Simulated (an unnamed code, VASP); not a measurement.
# CuAu: VASP beside the unnamed code

File INCAR:

```
SYSTEM = CuAu
PREC = Accurate
ENCUT = 610
EDIFF = 1E-8
ISMEAR = -1
SIGMA = 0.05
LREAL = .False.
LASPH = .True.
NELM = 120
ALGO = Normal
ISIF = 2
LWAVE = .False.
LCHARG = .False.
GGA = PS
LEFG = .True.
NBANDS = 26
GGA_COMPAT = .False.
```

KPOINTS

```
regular mesh
0
Gamma
  13 13 10
  0 0 0
```

File POSCAR:

```
CuAu
1.0
    2.8000000000      0.0000000000      0.0000000000
    0.0000000000      2.8000000000      0.0000000000
    0.0000000000      0.0000000000      3.7434000000
Cu Au
1 1
Direct
    0.5000000000      0.5000000000      0.5000000000
    0.0000000000      0.0000000000      0.0000000000
```

Input for the unnamed code:

```yaml
crystal:
  lattice:
    - [2.8, 0.0, 0.0]
    - [0.0, 2.8, 0.0]
    - [0.0, 0.0, 3.7434]
  atoms:
    - { symbol: Cu, position: [0.5, 0.5, 0.5] }
    - { symbol: Au, position: [0.0, 0.0, 0.0] }
kpoints:
  mp_grid: { grid: [13, 13, 10] }
scf:
  occupations: { method: fermi_dirac, width: 0.05 }
hamiltonian:
  xc: pbesol
  pseudopotentials: { kind: paw }
output:
  forces: true
  stress: true
  eigenvalues: true
  efg: { contact_densities: true }
  write_density: true
  write_potential: true
  elf: true
  volumetric_format: npy
```

Change from the starting cell: zz strain of +2 %, PAW files.

Alike in both runs: task electric field gradients; functional PBEsol; k mesh 13 × 13 × 10; occupations fermi-dirac, width 0.05 eV; no spin polarisation.

|  | VASP | unnamed code |
| --- | --- | --- |
| version | VASP 6.6.1 | unnamed code |
| potentials or method | VASP PAW PBE potentials, release 64 (Cu_sv_GW, Au_sv_GW) | PAW with the unnamed code's default frozen-core files, scalar-relativistic |
| plane-wave cutoff (eV) | 610 | 420 |
| valence electrons in the cell | 38 | 38 |

VASP gave:

| Property | Result |
| --- | --- |
| size of Vzz on the site where it differs most (V/Å²) | 69.3 |

**Question.** What did the unnamed code give for the same quantities?

**Answer.** Size of Vzz on the site where it differs most (V/Å²): 56.7.

VASP's potentials were made for PBE, not for PBEsol. The functional is the same, so the differences come from potentials, cutoffs and numerics.

Neither program's run includes spin-orbit coupling.

Time and hardware:

- unnamed code: 7.9 s of wall time on 1 thread of an Arm Neoverse V2, started by `dft run input.yaml --threads 1 --pin off --max-ram 3072MiB --backend cpu --events-out ev --progress --plain --runs-dir out`.

Each run was timed once on a host shared with other jobs, which can slow it. A time includes anything else that the run computed. The unnamed code was a development build. These times show the scale of the cost.
